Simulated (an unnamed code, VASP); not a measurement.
# TaS2 in VASP and in the unnamed code

```
S Ta
1.0
     3.34353    0.00000    0.00000
    -1.67177    2.89559    0.00000
     0.00000    0.00000   23.67024
S Ta
4 2
Direct
  0.66667 0.33333 0.19011
  0.33333 0.66667 0.32045
  0.22222 0.77778 0.45606
  0.88889 0.11111 0.58640
  0.00000 0.00000 0.25528
  0.55556 0.44444 0.52123
```

Alike in both runs: task single point; functional PBE; dispersion D3(BJ); k mesh 12 × 12 × 1; occupations gaussian, width 0.1 eV; no spin polarisation.

|  | VASP | unnamed code |
| --- | --- | --- |
| version | VASP 6.6.1 | unnamed code |
| potentials or method | VASP PAW PBE potentials, release 64 (S, Ta_pv) | scalar-relativistic, plane waves, PAW |
| plane-wave cutoff (eV) | 400 | 420 |
| valence electrons in the cell | 46 | 50 |

```tsv
	VASP	unnamed code	unnamed code less VASP
gap on the k mesh at the Fermi level (eV)	none	none	-
rms of the force components (eV/Å)	0.047	0.048	+0.0010
```

A gap of «none» marks a metal or a gap that the smearing closes. VASP's potentials hold 46 valence electrons a cell and the unnamed code's 50, so a difference there can come from the potentials and not from the codes.

Spin-orbit coupling is off throughout.

How long it took:

|  | VASP | unnamed code |
| --- | --- | --- |
| wall time | not given | 10 s |
| run on | 1 core | 1 thread |
| processor | Intel Xeon 8259CL | Intel Xeon 6975P-C (Granite Rapids) |
| launch command | `mpirun -np 1 vasp_std > vasp.out` | `dft run input.yaml --threads 1 --pin off --max-ram 3072MiB --backend cpu --events-out ev --progress --plain --runs-dir out` |

Each run was timed once on a host shared with other jobs, which can slow it. A run may also have computed things that aren't shown. The unnamed code was a development build. These times show the scale of the cost.
